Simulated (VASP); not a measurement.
Write the native input for VASP 6.6.1 that does the following.

```
Task                   : single point
Functional             : PBE
Potentials or basis    : VASP PAW PBE potentials, release 64 (Ti_sv, C)
Cutoff                 : 520 eV
k mesh                 : 6 × 6 × 1
Occupations            : gaussian, width 0.1 eV
Spin                   : no spin polarisation
Dipole correction      : yes
Further INCAR settings : ALGO = Normal; EDIFF = 1e-06; NBANDS = 47
```

The structure of Ti6C lies in POSCAR:

```
Ti6C
1.0
    4.6037402166      0.0000000000      0.0000000000
   -2.3018701083      3.9869559800      0.0000000000
    0.0000000000      0.0000000000     19.9968207969
Ti C
6 1
Direct
    0.6666666667      0.3333333333      0.2000317971
    0.3333333333      0.6666666667      0.2470259940
    0.0000000000      0.0000000000      0.2940201911
    0.6666666667      0.3333333333      0.3353091166
    0.3333333333      0.6666666667      0.3717707096
    0.0000000000      0.0000000000      0.4249085834
    0.0000000000      0.4444444444      0.4354525224
```

The input as run:

INCAR

```
PREC = Accurate ; ENCUT = 520
EDIFF = 1E-6 ; ISMEAR = 0
SIGMA = 0.1 ; LREAL = F
LASPH = T ; NELM = 80
ALGO = Normal ; ISIF = 2
LWAVE = F ; LCHARG = F
LDIPOL = T ; IDIPOL = 3
DIPOL = 0.5 0.5 0.330 ; GGA = PE
NBANDS = 47
```

KPOINTS

```
Automatic mesh
0
Gamma
  6 6 1
```

Potentials or basis: VASP PAW PBE potentials, release 64 (Ti_sv, C).

Run with:

```bash
$ cat potpaw_PBE.64/Ti_sv/POTCAR potpaw_PBE.64/C/POTCAR > POTCAR
$ mpirun -np 1 vasp_std > vasp.out
```

It gave:

- Largest force: 1.556 eV/Å
- Band gap on the k mesh: zero (bands 38 and 39 overlap by 0.16 eV)

It took 36 min on 1 thread of AMD EPYC 7571 (shared host), peak memory 0.55 GiB.
